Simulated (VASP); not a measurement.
As: single point with r2SCAN

As:

```
As
1.0
     1.79507    1.03639    5.05433
    -1.79507    1.03639    5.05433
     0.00000   -2.07277    5.05433
As
2
Direct
  0.78834 0.78834 0.78834
  0.21166 0.21166 0.21166
```

- Program: VASP 6.6.1
- Task: single point
- Functional: r2SCAN
- Potentials or basis: VASP PAW PBE potentials, release 64 (As)
- Cutoff: 520 eV
- k mesh: 17 × 17 × 17
- Occupations: fermi-dirac, width 0.1 eV
- Spin: no spin polarisation
- Dipole correction: no
- Further INCAR settings: ALGO = Normal; EDIFF = 1e-06; NBANDS = 12

The pressure is 0.1 GPa and the largest force is 0.062 eV/Å.

Forces in eV/Å, atoms in the order of the input:
```
As   0.000  0.000 -0.062
As   0.000  0.000  0.062
```

Stress tensor (GPa, compression positive):
```
0.06 0.00 0.00
0.00 0.06 0.00
0.00 0.00 0.26
```

Levels at points of the mesh, in eV from the Fermi level:
```csv
k point,band 1,band 2,band 3,band 4,band 5,band 6,band 7,band 8,band 9,band 10
"(0.00, 0.00, 0.00)",-15.40,-8.09,-2.63,-1.28,-1.28,1.61,2.65,2.65,8.26,9.30
```

Run time: 21 min on 1 thread of Intel(R) Xeon(R) Platinum 8488C (Sapphire Rapids) (shared host), peak memory 0.48 GiB.

Caveat: the PAW data sets were made with another functional, which shifts forces and pressure a little.
